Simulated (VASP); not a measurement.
## Fe: single point with LDA

Crystal: Fe.

```
CELL_PARAMETERS angstrom
2.39721 0.00000 0.00000
-1.19860 2.07604 0.00000
0.00000 0.00000 7.71511
ATOMIC_POSITIONS crystal
Fe 0.00000 0.00000 0.00000
Fe 0.00000 0.00000 0.50000
Fe 0.33333 0.66667 0.25000
Fe 0.66667 0.33333 0.75000
```

This isn't the form of Fe at room conditions, which is bcc.

| Property | Result |
| --- | --- |
| Program | VASP 6.6.1 |
| Task | single point |
| Functional | LDA |
| Potentials or basis | VASP PAW LDA potentials, release 64 (Fe) |
| Cutoff | 520 eV |
| k mesh | 14 × 14 × 4 |
| Occupations | fermi-dirac, width 0.1 eV |
| Spin | no spin polarisation |

| Property | Result |
| --- | --- |
| Pressure | -0.3 GPa |
| Band gap on the k mesh | zero (bands 16 and 17 overlap by 1.85 eV) |

Stress tensor (GPa, compression positive):
```
-0.22  0.00  0.00
 0.00 -0.22  0.00
 0.00  0.00 -0.32
```

Levels at points of the mesh, in eV from the Fermi level:
| k point | band 14 | band 15 | band 16 | band 17 | band 18 | band 19 |
| --- | --- | --- | --- | --- | --- | --- |
| (0.00, 0.00, 0.00) | -1.45 | -1.45 | -0.51 | -0.51 | -0.02 | -0.02 |
| (0.50, 0.00, 0.00) | 0.97 | 1.01 | 1.02 | 1.10 | 1.11 | 1.23 |
| (0.00, 0.00, 0.50) | -1.67 | -1.20 | -1.20 | -0.24 | -0.24 | -0.24 |
| (0.50, 0.00, 0.50) | -0.42 | 0.57 | 0.57 | 1.04 | 1.04 | 1.22 |

Wall time 71 s on 1 thread of Intel Xeon 8259CL (shared host), peak memory 0.17 GiB.

Caveat: the run has no spin polarisation. Spin polarisation is off, so any magnetic state and its effect on volume and gap are missing.
